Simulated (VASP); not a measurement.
# SnO2 in VASP: settings compared

Aim: see how the results for SnO2 move with the level of theory and the settings. Levels: LDA, PBE. Tasks: single point.

Program: VASP 6.6.1. These are calculated values, not measurements. Logs are shortened: lines on timing, memory, paths and dates and some standing lists are left out, and cuts for length are marked.

## (1) The cell of the first run

The cell holds a slab with vacuum, 3 atoms: a = 3.040 Å, b = 3.040 Å, c = 28.886 Å, α = 90.00°, β = 90.00°, γ = 120.00°.

## (2) Single point, LDA

Contents of INCAR:

```
SYSTEM = SnO2
PREC     = Accurate       ! precision mode
ENCUT    = 520            ! plane-wave cutoff, eV
EDIFF    = 1E-6           ! SCF threshold, eV
ISMEAR   = -1             ! smearing method
SIGMA    = 0.02           ! smearing width, eV
LREAL    = .FALSE.        ! projectors in reciprocal space
LASPH    = .TRUE.         ! aspherical terms in the spheres
NELM     = 80             ! most SCF steps
ALGO     = Normal         ! electronic algorithm
ISIF     = 2              ! what is computed and relaxed
LWAVE    = .FALSE.        ! write WAVECAR
LCHARG   = .FALSE.        ! write CHGCAR
LDIPOL   = .TRUE.       
IDIPOL   = 3            
DIPOL    = 0.5 0.5 0.312
GGA      = CA             ! functional
NBANDS   = 20             ! bands
```

Contents of KPOINTS:

```
Automatic mesh
0
G
  12 12 1
  0 0 0
```

Contents of POSCAR:

```
SnO2
1.0
    3.0395895492      0.0000000000      0.0000000000
   -1.5197947746      2.6323617667      0.0000000000
    0.0000000000      0.0000000000     28.8864204808
Sn O
1 2
Direct
    0.3333333333      0.6666666667      0.3115650832
    0.6666666667      0.3333333333      0.3533989786
    0.6666666667      0.3333333333      0.2697311878
```

Potentials or basis: VASP PAW LDA potentials, release 64 (Sn_d, O).

Started as:

```
cat potpaw_LDA.64/Sn_d/POTCAR potpaw_LDA.64/O/POTCAR > POTCAR
mpirun -np 1 vasp_std > vasp.out
```

OUTCAR:

```text
SYSTEM = SnO2
   PREC = Accurate
   ENCUT = 520
   EDIFF = 1E-6
   ISMEAR = -1
   LREAL = .FALSE.
   LASPH = .TRUE.
   NELM = 80
   ISIF = 2
   GGA = CA

 ion  position               nearest neighbor table
   1  0.333  0.667  0.312-   2 2.13   3 2.13   2 2.13   3 2.13   2 2.13   3 2.13
   2  0.667  0.333  0.353-   1 2.13   1 2.13   1 2.13
   3  0.667  0.333  0.270-   1 2.13   1 2.13   1 2.13

  LATTYP: Found a hexagonal cell.
 ALAT       =     3.0395895492
 C/A-ratio  =     9.5033951174

  Lattice vectors:

 A1 = (   3.0395895492,   0.0000000000,   0.0000000000)
 A2 = (  -1.5197947746,   2.6323617667,   0.0000000000)
 A3 = (   0.0000000000,   0.0000000000,  28.8864204808)

Analysis of symmetry for initial positions (statically):
=====================================================================
 Subroutine PRICEL returns:
 Original cell was already a primitive cell.

 Routine SETGRP: Setting up the symmetry group for a
 hexagonal supercell.

 Subroutine GETGRP returns: Found 12 space group operations
 (whereof  6 operations were pure point group operations)
 out of a pool of 24 trial point group operations.

The static configuration has the point symmetry C_3v.
 The point group associated with its full space group is D_3h.

Analysis of symmetry for dynamics (positions and initial velocities):
=====================================================================
 Subroutine PRICEL returns:
 Original cell was already a primitive cell.

 Routine SETGRP: Setting up the symmetry group for a
 hexagonal supercell.

 Subroutine GETGRP returns: Found 12 space group operations
 (whereof  6 operations were pure point group operations)
 out of a pool of 24 trial point group operations.

The dynamic configuration has the point symmetry C_3v.
 The point group associated with its full space group is D_3h.

 Subroutine INISYM returns: Found 12 space group operations
 (whereof  6 operations are pure point group operations),
 and found     1 'primitive' translations

----------------------------------------------------------------------------------------

                                     Primitive cell

  volume of cell :     231.1289

  direct lattice vectors                    reciprocal lattice vectors
     3.039589549  0.000000000  0.000000000     0.328991788  0.189943497  0.000000000
    -1.519794775  2.632361767  0.000000000     0.000000000  0.379886995  0.000000000
[... 85 lines left out ...]
   IBRION =     -1    ionic relax: 0-MD 1-quasi-New 2-CG
   NFREE  =      0    steps in history (QN), initial steepest desc. (CG)
   ISIF   =      2    stress and relaxation
   ISYM   =      2    0-nonsym 1-usesym 2-fastsym
   POTIM  = 0.5000    time-step for ionic-motion
   TEBEG  =    0.0;   TEEND  =   0.0 temperature during run
   PSTRESS=    0.0 pullay stress
   NELECT =      26.0000    total number of electrons
   NUPDOWN=      -1.0000    fix difference up-down
   EMIN   =  10.00;   EMAX   =-10.00  energy-range for DOS
   EFERMI =   0.00;   METHOD = LEGACY
   ISMEAR =    -1;   SIGMA  =   0.02  broadening in eV -4-tet -1-fermi 0-gaus
   EFERMI_NEDOS =   21; number of points for ismear=-14 and -15
   IALGO  =     38    algorithm
   IMIX   =      4    mixing-type and parameters
     AMIX     =   0.40;   BMIX     =  1.00
     AMIX_MAG =   1.60;   BMIX_MAG =  1.00
  volume/ion in A,a.u.               =      77.04       519.91
  Fermi-wavevector in a.u.,A,eV,Ry     =   0.790280  1.493413  8.497424  0.624543
  Thomas-Fermi vector in A             =   1.895590
   LORBIT       =      0    0 simple, 1 ext, 2 COOP (PROOUT), +10 PAW based schemes
   GGA     = CA    functional components
   LHFCALC =     F    Hartree Fock is set to
   AEXX    =    0.0000 exact exchange contribution
   IVDW    =     0    specifies the selected vdW correction
   LEPSILON=     F    determine dielectric tensor
   LRPA    =     F    only Hartree local field effects (RPA)
 non-spin polarized calculation
  energy-cutoff  :      520.00
  volume of cell :      231.13
 maximum number of plane-waves:      6263
 NGX is ok and might be reduce to    24
   NGX = 11   NGY = 11   NGZ =107

 dipolmoment           0.000000      0.000000      0.000001 electrons x Angstroem

 number of electron      26.0000005 magnetization

 dipolmoment           0.000000      0.000000     -0.000004 electrons x Angstroem

 Free energy of the ion-electron system (eV)
  ---------------------------------------------------
  ext. energy  EPLUGINS =         0.00000000
  ---------------------------------------------------
  free energy    TOTEN  =       -18.88594360 eV

  energy without entropy =      -18.88594360  energy(sigma->0) =      -18.88594360

 E-fermi :  -6.1808     XC(G=0):  -2.2205

 val. band max:       -6.5165758869   @ k =   0.3333   0.3333   0.0000
 cond. band min:      -5.8863136664   @ k =   0.0000   0.0000   0.0000
 fundamental gap:      0.6302622206
 Fermi energy:        -6.1808446582

 k-point     1 :       0.0000    0.0000    0.0000
  band No.  band energies     occupation
      1     -27.1968      2.00000
      2     -27.1968      2.00000
      3     -27.1531      2.00000
      4     -26.8116      2.00000
      5     -26.8116      2.00000
      6     -25.2019      2.00000
[... 426 lines left out ...]
     19       6.6320      0.00000
     20       7.1434      0.00000

------------------------ aborting loop because EDIFF is reached ----------------------------------------

 vacuum level on the upper side and lower side of the slab       (xc-potential included)        -0.161        -0.161

  FORCE on cell =-STRESS in cart. coord.  units (eV):
  Direction    XX          YY          ZZ          XY          YZ          ZX
  --------------------------------------------------------------------------------------
  -------------------------------------------------------------------------------------
  Total        0.2611436      0.2611436      0.1667500      0.0000000      0.0000000      0.0000000
  in kB        1.8102379      1.8102379      1.1559049      0.0000000      0.0000000      0.0000000
  external PRESSURE =       1.5921269 kB  Pullay stress =       0.0000000 kB

 VOLUME and BASIS-vectors are now :
 -----------------------------------------------------------------------------
  energy-cutoff  :      520.00
  volume of cell :      231.13
      direct lattice vectors                 reciprocal lattice vectors
     3.039589549  0.000000000  0.000000000     0.328991788  0.189943497  0.000000000
    -1.519794775  2.632361767  0.000000000     0.000000000  0.379886995  0.000000000
     0.000000000  0.000000000 28.886420481     0.000000000  0.000000000  0.034618343

 POSITION                                       TOTAL-FORCE (eV/Angst)
 -----------------------------------------------------------------------------------
     -0.00000      1.75491      9.00000        -0.000000     -0.000000     -0.000000
      1.51979      0.87745     10.20843        -0.000000      0.000000      0.091861
      1.51979      0.87745      7.79157         0.000000      0.000000     -0.091861
 -----------------------------------------------------------------------------------
    total drift:                               -0.000001      0.000000     -0.000121

  FREE ENERGIE OF THE ION-ELECTRON SYSTEM (eV)
  ---------------------------------------------------
  free  energy   TOTEN  =       -18.8859436034 eV

  energy  without entropy=      -18.8859435996  energy(sigma->0) =      -18.88594360

 vacuum level on the upper side and lower side of the slab         2.127         2.127
```

Wall time 72 s (1 thread of AMD EPYC 9R45 (Zen 5), shared host); peak memory 0.27 GiB.

What came out:

```
Free energy            : -18.8859 eV
Largest force          : 0.092 eV/Å
Band gap on the k mesh : 0.63 eV, indirect (least direct gap 1.40 eV)
```

Forces in eV/Å, atoms in the order of the input:
```
Sn   0.000  0.000  0.000
O    0.000  0.000  0.092
O    0.000  0.000 -0.092
```

Levels at points of the mesh, in eV from the valence-band top:
| k point | band 9 | band 10 | band 11 | band 12 | band 13 | band 14 | band 15 | band 16 | band 17 | band 18 |
| --- | --- | --- | --- | --- | --- | --- | --- | --- | --- | --- |
| (0.00, 0.00, 0.00) | -1.44 | -1.44 | -0.88 | -0.88 | -0.77 | 0.63 | 5.88 | 8.45 | 8.71 | 8.82 |
| (0.50, 0.00, 0.00) | -3.95 | -3.58 | -2.88 | -1.04 | -0.07 | 4.00 | 4.54 | 9.55 | 10.87 | 12.45 |

Caveat: spin-orbit coupling is left out, which moves the levels of the heavy elements.

## (3) Single point, PBE

This run uses another cell than the first one, of 78.19 Å³/atom, 1.015 times its volume.

Contents of INCAR:

```
SYSTEM = SnO2
PREC     = Accurate       ! precision mode
ENCUT    = 520            ! plane-wave cutoff, eV
EDIFF    = 1E-7           ! SCF threshold, eV
ISMEAR   = -1             ! smearing method
SIGMA    = 0.02           ! smearing width, eV
LREAL    = .False.        ! projectors in reciprocal space
LASPH    = .True.         ! aspherical terms in the spheres
NELM     = 100            ! most SCF steps
ALGO     = Normal         ! electronic algorithm
ISIF     = 2              ! what is computed and relaxed
LWAVE    = .False.        ! write WAVECAR
LCHARG   = .False.        ! write CHGCAR
LDIPOL   = .True.       
IDIPOL   = 3            
DIPOL    = 0.5 0.5 0.312
GGA      = PE             ! functional
NBANDS   = 20             ! bands
```

Contents of KPOINTS:

```
Automatic mesh
0
Gamma
  12 12 1
  0 0 0
```

Contents of POSCAR:

```
SnO2
1.0
    3.0621037128      0.0000000000      0.0000000000
   -1.5310518564      2.6518596043      0.0000000000
    0.0000000000      0.0000000000     28.8864204808
Sn O
1 2
Direct
    0.3333333333      0.6666666667      0.3115650832
    0.6666666667      0.3333333333      0.3533665693
    0.6666666667      0.3333333333      0.2697635971
```

Potentials or basis: VASP PAW PBE potentials, release 64 (Sn_d, O).

Started as:

```
cat potpaw_PBE.64/Sn_d/POTCAR potpaw_PBE.64/O/POTCAR > POTCAR
mpirun -np 1 vasp_std > vasp.out
```

It took 90 s on 1 thread of AMD EPYC 9R45 (Zen 5), shared host; peak memory 0.33 GiB.

Results (log left out):

| Quantity | Value |
| --- | --- |
| Free energy | -16.6842 eV |
| Largest force | 0.720 eV/Å |
| Band gap on the k mesh | 0.64 eV, indirect (least direct gap 1.36 eV) |

Forces on the atoms (eV/Å):
```
Sn   0.000  0.000  0.000
O    0.000  0.000  0.720
O    0.000  0.000 -0.720
```

Levels at points of the mesh, in eV from the valence-band top:
| k point | band 11 | band 12 | band 13 | band 14 | band 15 | band 16 |
| --- | --- | --- | --- | --- | --- | --- |
| (0.00, 0.00, 0.00) | -0.90 | -0.90 | -0.72 | 0.64 | 5.87 | 8.08 |
| (0.50, 0.00, 0.00) | -2.85 | -1.05 | -0.07 | 3.98 | 4.58 | 9.62 |

Caveat: spin-orbit coupling is left out, which moves the levels of the heavy elements.

## (4) Single point, LDA

This run uses another cell than the first one, of 78.19 Å³/atom, 1.015 times its volume.

Contents of INCAR:

```
PREC = Accurate
ENCUT = 520
EDIFF = 1E-7
ISMEAR = 0
SIGMA = 0.01
LREAL = False
LASPH = True
NELM = 60
ALGO = Normal
ISIF = 2
LWAVE = False
LCHARG = False
LDIPOL = True
IDIPOL = 3
DIPOL = 0.5 0.5 0.312
NBANDS = 20
```

Contents of KPOINTS:

```
Automatic mesh
0
Gamma
  12 12 1
```

POSCAR is that of step 3.

Potentials or basis: VASP PAW LDA potentials, release 64 (Sn_d, O).

Started as:

```
cat potpaw_LDA.64/Sn_d/POTCAR potpaw_LDA.64/O/POTCAR > POTCAR
mpirun -np 1 vasp_std > vasp.out
```

It took 91 s on 1 thread of AMD EPYC 9R45 (Zen 5), shared host; peak memory 0.27 GiB.

It converged, with:

* Free energy: -18.8841 eV
* Largest force: 0.051 eV/Å
* Band gap on the k mesh: 0.54 eV, indirect (least direct gap 1.27 eV)

Forces in eV/Å, atoms in the order of the input:
```
Sn   0.000  0.000  0.000
O    0.000  0.000  0.051
O    0.000  0.000 -0.051
```

Levels at points of the mesh, in eV from the valence-band top:
| k point | band 11 | band 12 | band 13 | band 14 | band 15 | band 16 |
| --- | --- | --- | --- | --- | --- | --- |
| (0.00, 0.00, 0.00) | -0.92 | -0.92 | -0.73 | 0.54 | 5.72 | 8.40 |
| (0.50, 0.00, 0.00) | -2.90 | -1.07 | -0.07 | 3.83 | 4.49 | 9.37 |

Caveat: spin-orbit coupling is left out, which moves the levels of the heavy elements.

## (5) Summary

| level | potentials or basis | cell | smearing | gap on the mesh (eV) | largest force (eV/Å) |
| --- | --- | --- | --- | --- | --- |
| LDA | VASP PAW LDA potentials, release 64 (Sn_d, O) | a = 3.040, b = 3.040, c = 28.886 Å, angles 90.0, 90.0, 120.0°, 3 atoms | fermi-dirac 0.02 eV | 0.63 | 0.09 |
| PBE | VASP PAW PBE potentials, release 64 (Sn_d, O) | a = 3.062, b = 3.062, c = 28.886 Å, angles 90.0, 90.0, 120.0°, 3 atoms | fermi-dirac 0.02 eV | 0.64 | 0.72 |
| LDA | VASP PAW LDA potentials, release 64 (Sn_d, O) | a = 3.062, b = 3.062, c = 28.886 Å, angles 90.0, 90.0, 120.0°, 3 atoms | gaussian 0.01 eV | 0.54 | 0.05 |

Alike in all rows: task single point; no spin polarisation; k mesh 12 × 12 × 1; cutoff (eV) 520.

Caveats: spin-orbit coupling is left out, which moves the levels of the heavy elements.

Absolute energies hang on the potentials; compare differences alone.
